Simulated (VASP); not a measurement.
Here is a VASP 6.6.1 calculation.

File INCAR:

```
PREC     = Accurate       # precision mode
ENCUT    = 520            # plane-wave cutoff, eV
EDIFF    = 1E-6           # SCF threshold, eV
ISMEAR   = 0              # smearing method
SIGMA    = 0.025          # smearing width, eV
LREAL    = False          # projectors in reciprocal space
LASPH    = True           # aspherical terms in the spheres
NELM     = 60             # most SCF steps
ALGO     = Normal         # electronic algorithm
ISIF     = 2              # what is computed and relaxed
LWAVE    = False          # write WAVECAR
LCHARG   = False          # write CHGCAR
GGA      = PE             # functional
IVDW     = 12             # dispersion correction
NBANDS   = 47             # bands
```

File KPOINTS:

```
Automatic mesh
0
Gamma
  5 5 3
```

The input POSCAR:

```
MnCoSnH
1.0
    3.7812250000      0.0000000000      0.0000000000
    0.0000000000      3.7812250000      0.0000000000
    0.0000000000      0.0000000000      7.2395490000
Mn H Sn Co
2 2 2 2
Direct
    0.2500000000      0.2500000000      0.6709000000
    0.7500000000      0.7500000000      0.3291000000
    0.2500000000      0.7500000000      0.5000000000
    0.7500000000      0.2500000000      0.5000000000
    0.2500000000      0.2500000000      0.1643000000
    0.7500000000      0.7500000000      0.8357000000
    0.7500000000      0.2500000000      0.0000000000
    0.2500000000      0.7500000000      0.0000000000
```

Potentials or basis: VASP PAW PBE potentials, release 64 (Mn_pv, H, Sn_d, Co).

Launch:

```bash
$ cat potpaw_PBE.64/Mn_pv/POTCAR potpaw_PBE.64/H/POTCAR potpaw_PBE.64/Sn_d/POTCAR potpaw_PBE.64/Co/POTCAR > POTCAR
$ mpirun -np 1 vasp_std > vasp.out
```

(1) What does it give for the band gap on the k mesh?

(2) Estimate the pressure.

(3) Predict the largest force.

(4) What does it give for the dispersion energy per atom?

Results:

(1) zero (bands 37 and 38 overlap by 0.21 eV).

(2) 9.3 GPa.

(3) 7.880 eV/Å.

(4) -0.392 eV.

Caveat: three body term missing; the cell stands under pressure; spin-orbit coupling is left out, which moves the levels of the heavy elements; the run has no spin polarisation; forces of over 1 eV/Å act on the atoms, so gaps and moduli don't describe the material at rest.

Timing: the PBE+D3(BJ) single point behind this (8 atoms in its input) needed 80 s (wall time) on one MPI rank of Intel Xeon Platinum 8375C (Ice Lake). The host was shared with other jobs, which can slow a run.
